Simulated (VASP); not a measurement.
# InP in VASP: notebook

The runs below take InP through single point, with r2SCAN, PBE, HSE06.

All numbers are computed with VASP 6.6.1; they aren't measurements. Logs are shortened: lines on timing, memory, paths and dates and some standing lists are left out, and cuts for length are marked.

## 1. The cell of the first run

Symmetry: I-4m2, No. 119, tetragonal system. The conventional cell has a = 4.151 Å, b = 4.151 Å, c = 5.908 Å, α = 90.00°, β = 90.00°, γ = 90.00°. In (site symmetry -4m2) has 4 P at 2.55 Å within 3.4 Å. P (site symmetry -4m2) has 4 In at 2.55 Å within 3.4 Å.

## 2. Single point, r2SCAN (biaxial xy strain -0.6%)

POSCAR

```
InP
1.0
    0.0000000000      2.9348833962      2.9537876370
    2.9348833962      0.0000000000      2.9537876370
    2.9348833962      2.9348833962      0.0000000000
In P
1 1
Direct
    0.0000000000      0.0000000000      0.0000000000
    0.2500000000      0.2500000000      0.2500000000
```

INCAR.step1

```
PREC     = Accurate       # precision mode
ENCUT    = 520            # plane-wave cutoff, eV
ISMEAR   = 0              # smearing method
SIGMA    = 0.01           # smearing width, eV
LREAL    = False          # projectors in reciprocal space
LASPH    = True           # aspherical terms in the spheres
NELM     = 100            # most SCF steps
NBANDS   = 16             # bands
GGA      = PE             # functional
ALGO     = Normal         # electronic algorithm
EDIFF    = 1E-4           # SCF threshold, eV
LWAVE    = True           # write WAVECAR
LCHARG   = False          # write CHGCAR
```

INCAR.step2

```
PREC     = Accurate       # precision mode
ENCUT    = 520            # plane-wave cutoff, eV
EDIFF    = 1E-6           # SCF threshold, eV
ISMEAR   = 0              # smearing method
SIGMA    = 0.01           # smearing width, eV
LREAL    = False          # projectors in reciprocal space
LASPH    = True           # aspherical terms in the spheres
NELM     = 100            # most SCF steps
ALGO     = Normal         # electronic algorithm
ISIF     = 2              # what is computed and relaxed
LWAVE    = False          # write WAVECAR
LCHARG   = True           # write CHGCAR
METAGGA  = R2SCAN         # meta-GGA
LMIXTAU  = True         
LELF     = True           # ELF
LVHAR    = True         
NBANDS   = 16             # bands
ISTART   = 1
```

KPOINTS

```
Automatic mesh
0
Gamma
  8 8 8
```

Potentials or basis: VASP PAW PBE potentials, release 64 (In_d, P).

Started as:

```sh
cat potpaw_PBE.64/In_d/POTCAR potpaw_PBE.64/P/POTCAR > POTCAR
cp INCAR.step1 INCAR
mpirun -np 1 vasp_std > vasp.out
cp INCAR.step2 INCAR
mpirun -np 1 vasp_std > vasp.out
```

OUTCAR:

```text
PREC = Accurate
   ENCUT = 520
   EDIFF = 1E-6
   ISMEAR = 0
   LREAL = False
   LASPH = True
   NELM = 100
   ISIF = 2
   METAGGA = R2SCAN
   ISTART = 1

 ion  position               nearest neighbor table
   1  0.000  0.000  0.000-   2 2.55   2 2.55   2 2.55   2 2.55
   2  0.250  0.250  0.250-   1 2.55   1 2.55   1 2.55   1 2.55

  LATTYP: Found a body centered tetragonal cell.
 ALAT       =     4.1505519029
 C/A-ratio  =     1.4233228284

  Lattice vectors:

 A1 = (  -2.9348833962,   0.0000000000,   2.9537876370)
 A2 = (   2.9348833962,   0.0000000000,   2.9537876370)
 A3 = (   0.0000000000,   2.9348833962,  -2.9537876370)

Analysis of symmetry for initial positions (statically):
=====================================================================
 Subroutine PRICEL returns:
 Original cell was already a primitive cell.

 Routine SETGRP: Setting up the symmetry group for a
 body centered tetragonal supercell.

 Subroutine GETGRP returns: Found  8 space group operations
 (whereof  8 operations were pure point group operations)
 out of a pool of 16 trial point group operations.

The static configuration has the point symmetry D_2d.

Analysis of symmetry for dynamics (positions and initial velocities):
=====================================================================
 Subroutine PRICEL returns:
 Original cell was already a primitive cell.

 Routine SETGRP: Setting up the symmetry group for a
 body centered tetragonal supercell.

 Subroutine GETGRP returns: Found  8 space group operations
 (whereof  8 operations were pure point group operations)
 out of a pool of 16 trial point group operations.

The dynamic configuration has the point symmetry D_2d.

 Subroutine INISYM returns: Found  8 space group operations
 (whereof  8 operations are pure point group operations),
 and found     1 'primitive' translations

----------------------------------------------------------------------------------------

                                     Primitive cell

  volume of cell :      50.8851

  direct lattice vectors                    reciprocal lattice vectors
     0.000000000  2.934883396  2.953787637    -0.170364520  0.170364520  0.169274187
     2.934883396  0.000000000  2.953787637     0.170364520 -0.170364520  0.169274187
     2.934883396  2.934883396  0.000000000     0.170364520  0.170364520 -0.169274187

  length of vectors
     4.163940676  4.163940676  4.150551903     0.294451846  0.294451846  0.294451846

  position of ions in fractional coordinates (direct lattice)
     0.000000000  0.000000000  0.000000000
     0.250000000  0.250000000  0.250000000

  ion indices of the primitive-cell ions
   primitive index   ion index
                 1           1
                 2           2

----------------------------------------------------------------------------------------

 KPOINTS: Automatic mesh

Automatic generation of k-mesh.
 Grid dimensions read from file:
 generate k-points for:    8    8    8

 Generating k-lattice:

  Cartesian coordinates                     Fractional coordinates (reciprocal lattice)
    -0.021295565  0.021295565  0.021159273     0.125000000 -0.000000000  0.000000000
     0.021295565 -0.021295565  0.021159273    -0.000000000  0.125000000  0.000000000
     0.021295565  0.021295565 -0.021159273     0.000000000  0.000000000  0.125000000

  Length of vectors
     0.036806481  0.036806481  0.036806481

  Shift w.r.t. Gamma in fractional coordinates (k-lattice)
     0.000000000  0.000000000  0.000000000

 Subroutine IBZKPT returns following result:
 ===========================================

 Found     59 irreducible k-points:

 Following reciprocal coordinates:
            Coordinates               Weight
  0.000000  0.000000  0.000000      1.000000
  0.125000  0.000000  0.000000      8.000000
  0.250000  0.000000  0.000000      8.000000
  0.375000  0.000000  0.000000      8.000000
  0.500000  0.000000  0.000000      4.000000
  0.125000  0.125000  0.000000      2.000000
[... 16 lines left out ...]
  0.250000  0.000000  0.125000     16.000000
  0.375000  0.000000  0.125000     16.000000
 [... further k-points ...]
   k-points           NKPTS =     59   k-points in BZ     NKDIM =     59   number of bands    NBANDS=     16
   number of dos      NEDOS =    301   number of ions     NIONS =      2
   total plane-waves  NPLWV =  32768
   dimension x,y,z NGX =    32 NGY =   32 NGZ =   32
   dimension x,y,z NGXF=    64 NGYF=   64 NGZF=   64
   ions per type =               1   1
   NGX,Y,Z   is equivalent  to a cutoff of  12.78, 12.78, 12.82 a.u.
   NGXF,Y,Z  is equivalent  to a cutoff of  25.55, 25.55, 25.63 a.u.
 SYSTEM =  unknown system
   PREC   = accura    normal or accurate (medium, high low for compatibility)
   ISTART =      1    job   : 0-new  1-cont  2-samecut
   ICHARG =      0    charge: 1-file 2-atom 10-const
   ISPIN  =      1    spin polarized calculation?
   LNONCOLLINEAR =      F non collinear calculations
   LSORBIT =      F    spin-orbit coupling
   LASPH  =      T    aspherical Exc in radial PAW
   ENCUT  =  520.0 eV  38.22 Ry    6.18 a.u.   7.74  7.74  7.72*2*pi/ulx,y,z
   NELM   =    100;   NELMIN=  2; NELMDL=  0     # of ELM steps
   EDIFF  = 0.1E-05   stopping-criterion for ELM
   LREAL  =      F    real-space projection
   EDIFFG = 0.1E-04   stopping-criterion for IOM
   NSW    =      0    number of steps for IOM
   IBRION =     -1    ionic relax: 0-MD 1-quasi-New 2-CG
   NFREE  =      0    steps in history (QN), initial steepest desc. (CG)
   ISIF   =      2    stress and relaxation
   ISYM   =      2    0-nonsym 1-usesym 2-fastsym
   POTIM  = 0.5000    time-step for ionic-motion
   TEBEG  =    0.0;   TEEND  =   0.0 temperature during run
   PSTRESS=    0.0 pullay stress
   NELECT =      18.0000    total number of electrons
   NUPDOWN=      -1.0000    fix difference up-down
   EMIN   =  10.00;   EMAX   =-10.00  energy-range for DOS
   EFERMI =   0.00;   METHOD = LEGACY
   ISMEAR =     0;   SIGMA  =   0.01  broadening in eV -4-tet -1-fermi 0-gaus
   EFERMI_NEDOS =   21; number of points for ismear=-14 and -15
   IALGO  =     38    algorithm
   IMIX   =      4    mixing-type and parameters
     AMIX     =   0.40;   BMIX     =  1.00
     AMIX_MAG =   1.60;   BMIX_MAG =  1.00
  volume/ion in A,a.u.               =      25.44       171.69
  Fermi-wavevector in a.u.,A,eV,Ry     =   1.157805  2.187934 18.238772  1.340512
  Thomas-Fermi vector in A             =   2.294413
   LORBIT       =      0    0 simple, 1 ext, 2 COOP (PROOUT), +10 PAW based schemes
   METAGGA = R2SCAN    functional components
   LHFCALC =     F    Hartree Fock is set to
   AEXX    =    0.0000 exact exchange contribution
   IVDW    =     0    specifies the selected vdW correction
   LEPSILON=     F    determine dielectric tensor
   LRPA    =     F    only Hartree local field effects (RPA)
 non-spin polarized calculation
 Gauss-broadening in eV      SIGMA  =   0.01
  energy-cutoff  :      520.00
  volume of cell :       50.89
 maximum number of plane-waves:      1387
   NGX = 15   NGY = 15   NGZ = 15

 number of electron      18.0000007 magnetization

 Free energy of the ion-electron system (eV)
  ---------------------------------------------------
  ext. energy  EPLUGINS =         0.00000000
  ---------------------------------------------------
  free energy    TOTEN  =       -32.29564895 eV

  energy without entropy =      -32.29564895  energy(sigma->0) =      -32.29564895

 E-fermi :   4.9972     XC(G=0):  -9.8306

 val. band max:        4.9031734286   @ k =   0.0000   0.0000   0.0000
 cond. band min:       5.9977377237   @ k =   0.0000   0.0000   0.0000
 fundamental gap:      1.0945642950
 Fermi energy:         4.9971648387

 k-point     1 :       0.0000    0.0000    0.0000
  band No.  band energies     occupation
      1      -9.7440      2.00000
      2      -9.7412      2.00000
      3      -9.7412      2.00000
      4      -9.5692      2.00000
      5      -9.5683      2.00000
      6      -7.0311      2.00000
[... 8 lines left out ...]
     15      14.7460      0.00000
     16      14.8483      0.00000

 k-point     2 :       0.1250    0.0000    0.0000
  band No.  band energies     occupation
      1      -9.7630      2.00000
      2      -9.7352      2.00000
      3      -9.7334      2.00000
      4      -9.5692      2.00000
      5      -9.5680      2.00000
      6      -6.8458      2.00000
[... 8 lines left out ...]
     15      14.1864      0.00000
     16      14.7604      0.00000

 k-point     3 :       0.2500    0.0000    0.0000
  band No.  band energies     occupation
      1      -9.8102      2.00000
      2      -9.7183      2.00000
      3      -9.7165      2.00000
      4      -9.5670      2.00000
      5      -9.5652      2.00000
      6      -6.3305      2.00000
[... 8 lines left out ...]
     15      13.9430      0.00000
     16      14.5157      0.00000

 k-point     4 :       0.3750    0.0000    0.0000
  band No.  band energies     occupation
      1      -9.8540      2.00000
      2      -9.7048      2.00000
      3      -9.7031      2.00000
      4      -9.5611      2.00000
      5      -9.5586      2.00000
      6      -5.6469      2.00000
[... 8 lines left out ...]
     15      14.9074      0.00000
     16      14.9297      0.00000
[... 324 lines left out ...]
 k-point    22 :       0.1250    0.0000    0.1250
  band No.  band energies     occupation
      1      -9.7771      2.00000
      2      -9.7284      2.00000
      3      -9.7260      2.00000
      4      -9.5752      2.00000
      5      -9.5631      2.00000
      6      -6.7837      2.00000
[... 8 lines left out ...]
     15      14.9203      0.00000
     16      15.1980      0.00000

 k-point    23 :       0.2500    0.0000    0.1250
  band No.  band energies     occupation
      1      -9.8158      2.00000
      2      -9.7127      2.00000
      3      -9.7092      2.00000
      4      -9.5795      2.00000
      5      -9.5578      2.00000
      6      -6.3775      2.00000
[... 8 lines left out ...]
     15      14.8237      0.00000
     16      15.8263      0.00000

 k-point    24 :       0.3750    0.0000    0.1250
  band No.  band energies     occupation
      1      -9.8547      2.00000
      2      -9.7005      2.00000
      3      -9.6943      2.00000
      4      -9.5765      2.00000
      5      -9.5528      2.00000
      6      -5.7349      2.00000
[... 8 lines left out ...]
     15      15.4183      0.00000
     16      15.5092      0.00000

 [... further k-points ...]

------------------------ aborting loop because EDIFF is reached ----------------------------------------

  FORCE on cell =-STRESS in cart. coord.  units (eV):
  Direction    XX          YY          ZZ          XY          YZ          ZX
  --------------------------------------------------------------------------------------
  -------------------------------------------------------------------------------------
  Total        0.2758815      0.2758815      0.1837165      0.0000000      0.0000000      0.0000000
  in kB        8.6864462      8.6864462      5.7845261      0.0000000      0.0000000      0.0000000
  external PRESSURE =       7.7191395 kB  Pullay stress =       0.0000000 kB

 VOLUME and BASIS-vectors are now :
 -----------------------------------------------------------------------------
  energy-cutoff  :      520.00
  volume of cell :       50.89
      direct lattice vectors                 reciprocal lattice vectors
     0.000000000  2.934883396  2.953787637    -0.170364520  0.170364520  0.169274187
     2.934883396  0.000000000  2.953787637     0.170364520 -0.170364520  0.169274187
     2.934883396  2.934883396  0.000000000     0.170364520  0.170364520 -0.169274187

 POSITION                                       TOTAL-FORCE (eV/Angst)
 -----------------------------------------------------------------------------------
      0.00000      0.00000      0.00000         0.000000      0.000000      0.000000
      1.46744      1.46744      1.47689        -0.000000     -0.000000     -0.000000
 -----------------------------------------------------------------------------------
    total drift:                               -0.000003     -0.000003     -0.000001

  FREE ENERGIE OF THE ION-ELECTRON SYSTEM (eV)
  ---------------------------------------------------
  free  energy   TOTEN  =       -32.2956489490 eV

  energy  without entropy=      -32.2956489490  energy(sigma->0) =      -32.29564895
```

Run time: 2 min. Hardware: 1 thread of Intel Xeon Platinum 8488C (Sapphire Rapids), shared host; peak memory 0.21 GiB.

What came out:

- Free energy: -32.2956 eV
- Pressure: 0.8 GPa
- Band gap on the k mesh: 1.09 eV

Stress tensor (GPa, compression positive):
```
0.87 0.00 0.00
0.00 0.87 0.00
0.00 0.00 0.58
```

Levels at points of the mesh, in eV from the valence-band top:
| k point | band 6 | band 7 | band 8 | band 9 | band 10 | band 11 | band 12 | band 13 |
| --- | --- | --- | --- | --- | --- | --- | --- | --- |
| (0.00, 0.00, 0.00) | -11.93 | -0.03 | 0.00 | 0.00 | 1.09 | 4.43 | 4.43 | 4.44 |
| (0.50, 0.00, 0.00) | -10.16 | -5.83 | -1.02 | -0.98 | 1.83 | 5.13 | 5.17 | 7.52 |
| (0.50, 0.50, 0.00) | -9.51 | -5.87 | -2.36 | -2.36 | 2.04 | 2.58 | 9.76 | 10.23 |
| (0.50, 0.00, 0.50) | -9.49 | -5.83 | -2.40 | -2.39 | 2.00 | 2.52 | 9.82 | 10.21 |

Caveat: the cell differs from its parent crystal (biaxial xy strain -0.6%); the PAW data sets were made with another functional, which shifts forces and pressure a little; spin-orbit coupling is left out, which moves the levels of the heavy elements.

[end of part 1 of 2]
